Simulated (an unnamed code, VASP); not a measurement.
**Two plane-wave programs on Al2Cu**

```
CELL_PARAMETERS angstrom
3.85360 0.00000 0.00000
0.00000 3.85360 0.00000
0.00000 0.00000 2.82138
ATOMIC_POSITIONS crystal
Al 0.50000 0.00000 0.50000
Al 0.00000 0.50000 0.50000
Cu 0.00000 0.00000 0.00000
```

Alike in both runs: task single point; functional LDA; k mesh 10 × 10 × 14; occupations gaussian, width 0.15 eV; no spin polarisation.

|  | VASP | unnamed code |
| --- | --- | --- |
| version | VASP 6.6.1 | unnamed code |
| potentials or method | VASP PAW LDA potentials, release 64 (Al, Cu), cutoff 520 eV | scalar-relativistic, plane waves, PAW |
| valence electrons in the cell | 17 | 25 |

VASP gave:

| Property | Result |
| --- | --- |
| gap on the k mesh at the Fermi level (eV) | none |
| pressure (GPa) | 12.9 |
| traceless stress, the component that is largest in VASP (GPa) | -4.71 |

Estimate the unnamed code's values.

gap on the k mesh at the Fermi level (eV): none; pressure (GPa): 12.7; traceless stress, the component that is largest in VASP (GPa): -4.74.

LDA's correlation is that of Perdew and Zunger in VASP and of Perdew and Wang (1992) in the unnamed code. A gap of «none» marks a metal or a gap that the smearing closes. VASP's potentials hold 17 valence electrons a cell and the unnamed code's 25, so a difference there can come from the potentials and not from the codes.

Run times:

|  | VASP | unnamed code |
| --- | --- | --- |
| wall time | not given | 9.3 s |
| run on | 1 core | 2 threads |
| processor | AMD EPYC 9R45 (Zen 5) | Arm Neoverse N1 |
| launch command | `mpirun -np 1 vasp_std > vasp.out` | `dft run input.yaml --threads 2 --pin off --max-ram 4096MiB --backend cpu --events-out ev --progress --plain --runs-dir out` |

Each time is that of a single run on a shared host, so it is rough. A time includes anything else that the run computed. The unnamed code was a development build. These times show the scale of the cost.
